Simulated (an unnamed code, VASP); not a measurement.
**Al8H: VASP beside the unnamed code**

The input INCAR:

```
ALGO = Normal
DIPOL = 0.5 0.5 0.291
EDIFF = 1E-7
ENCUT = 520
GGA = PE
IDIPOL = 3
ISIF = 2
ISMEAR = 0
LASPH = True
LCHARG = False
LDIPOL = True
LREAL = Auto
LWAVE = False
NBANDS = 40
NELM = 100
PREC = Accurate
SIGMA = 0.1
```

KPOINTS

```
k-points
0
Gamma
  5 4 1
```

The input POSCAR:

```
Al8H
1.0
    5.7135165837      0.0000000000      0.0000000000
    0.0000000000      8.0801326415      0.0000000000
    0.0000000000      0.0000000000     22.2432786975
Al H
16 2
Direct
    0.2500000000      0.2500000000      0.1798296040
    0.2500000000      0.7500000000      0.1798296040
    0.7500000000      0.2500000000      0.1798296040
    0.7500000000      0.7500000000      0.1798296040
    0.0000000000      0.0000000000      0.2440458181
    0.0000000000      0.5000000000      0.2440458181
    0.5000000000      0.0000000000      0.2440458181
    0.5000000000      0.5000000000      0.2440458181
    0.2500000000      0.2500000000      0.3102598702
    0.2500000000      0.7500000000      0.3102598702
    0.7500000000      0.2500000000      0.3102598702
    0.7500000000      0.7500000000      0.3102598702
    0.0000000000      0.0000000000      0.3705963860
    0.0000000000      0.5000000000      0.3705963860
    0.5000000000      0.0000000000      0.3705963860
    0.5000000000      0.5000000000      0.3705963860
    0.2500000000      0.1574891424      0.4052135847
    0.2500000000      0.3425108576      0.4052135847
```

Input for the unnamed code:

```yaml
crystal:
  lattice:
    - [5.7135165837, 0.0, 0.0]
    - [0.0, 8.0801326415, 0.0]
    - [0.0, 0.0, 22.2432786975]
  atoms:
    - { symbol: Al, position: [0.25, 0.25, 0.179829604] }
    - { symbol: Al, position: [0.25, 0.75, 0.179829604] }
    - { symbol: Al, position: [0.75, 0.25, 0.179829604] }
    - { symbol: Al, position: [0.75, 0.75, 0.179829604] }
    - { symbol: Al, position: [0.0, 0.0, 0.2440458181] }
    - { symbol: Al, position: [0.0, 0.5, 0.2440458181] }
    - { symbol: Al, position: [0.5, 0.0, 0.2440458181] }
    - { symbol: Al, position: [0.5, 0.5, 0.2440458181] }
    - { symbol: Al, position: [0.25, 0.25, 0.3102598702] }
    - { symbol: Al, position: [0.25, 0.75, 0.3102598702] }
    - { symbol: Al, position: [0.75, 0.25, 0.3102598702] }
    - { symbol: Al, position: [0.75, 0.75, 0.3102598702] }
    - { symbol: Al, position: [0.0, 0.0, 0.370596386] }
    - { symbol: Al, position: [0.0, 0.5, 0.370596386] }
    - { symbol: Al, position: [0.5, 0.0, 0.370596386] }
    - { symbol: Al, position: [0.5, 0.5, 0.370596386] }
    - { symbol: H, position: [0.25, 0.1574891424, 0.4052135847] }
    - { symbol: H, position: [0.25, 0.3425108576, 0.4052135847] }
basis:
  ecutwfc: 420
kpoints:
  mp_grid: { grid: [5, 4, 1] }
hamiltonian:
  xc: pbe
  pseudopotentials: { kind: paw, paw: { folder: soft_1 } }
scf:
  occupations: { method: gaussian, width: 0.1 }
output:
  forces: true
  eigenvalues: true
efield:
  axis: 3
  dipole_correction: true
  ramp_width: 0.04
```

Alike in both runs: task single point; functional PBE; k mesh 5 × 4 × 1; occupations gaussian, width 0.1 eV; no spin polarisation.

|  | VASP | unnamed code |
| --- | --- | --- |
| version | VASP 6.6.1 | unnamed code |
| potentials or method | VASP PAW PBE potentials, release 64 (Al, H) | scalar-relativistic, plane waves, PAW |
| plane-wave cutoff (eV) | 520 | 420 |
| valence electrons in the cell | 50 | 50 |

```tsv
	VASP	unnamed code	unnamed code less VASP
gap on the k mesh at the Fermi level (eV)	none	none	-
rms of the force components (eV/Å)	0.162	0.162	+0.0002
```

Atom by atom the forces differ by 0.001 eV/Å (rms over components). A gap of «none» marks a metal or a gap that the smearing closes. With one functional, cell and mesh, what is left measures potentials, basis and numerics.

Run times:

- unnamed code: 32 s of wall time on 1 thread of an Arm Neoverse V2, started by `dft run input.yaml --threads 1 --pin off --max-ram 3072MiB --backend cpu --events-out ev --progress --plain --runs-dir out`.

Each run was timed once on a host shared with other jobs, which can slow it. A time includes anything else that the run computed. The unnamed code was a development build.
